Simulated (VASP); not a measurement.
Write the native input for VASP 6.6.1 that does the following.

```yaml
Task: single point
Functional: LDA
Potentials_or_basis: VASP PAW LDA potentials, release 64 (Al, Pd)
Cutoff: 500 eV
k_mesh: 8 × 8 × 6
Occupations: fermi-dirac, width 0.15 eV
Spin: no spin polarisation
Dipole_correction: no
Further_INCAR_settings: ALGO = Normal; EDIFF = 1e-06; NBANDS = 22
```

The structure of Al3Pd2 lies in POSCAR:

```
Al3Pd2
1.0
    4.2121535400      0.0000000000      0.0000000000
   -2.1060767700      3.6478319700      0.0000000000
    0.0000000000      0.0000000000      5.1723844500
Al Pd
3 2
Direct
    0.0000000000      0.0000000000      0.0000000000
    0.3333333300      0.6666666700      0.6449289200
    0.6666666700      0.3333333300      0.3550710800
    0.3333333300      0.6666666700      0.1568725000
    0.6666666700      0.3333333300      0.8431275000
```

One way to write it, as run:

INCAR

```
PREC = Accurate
ENCUT = 500
EDIFF = 1E-6
ISMEAR = -1
SIGMA = 0.15
LREAL = False
LASPH = True
NELM = 120
ALGO = Normal
ISIF = 2
LWAVE = False
LCHARG = True
LELF = True
LVHAR = True
NBANDS = 22
GGA_COMPAT = False
```

KPOINTS

```
regular mesh
0
Gamma
  8 8 6
```

Potentials or basis: VASP PAW LDA potentials, release 64 (Al, Pd).

Launch:

```console
$ cat potpaw_LDA.64/Al/POTCAR potpaw_LDA.64/Pd/POTCAR > POTCAR
$ mpirun -np 1 vasp_std > vasp.out
```

It gave:

The pressure is -4.2 GPa, the largest force is 0.062 eV/Å and the band gap on the k mesh is zero (an odd number of electrons rules out a gap without spin polarisation).

Caveat: the cell stands under tension.

Run time: 39 s on 1 thread of Intel Xeon 8481C (shared host), peak memory 0.21 GiB.
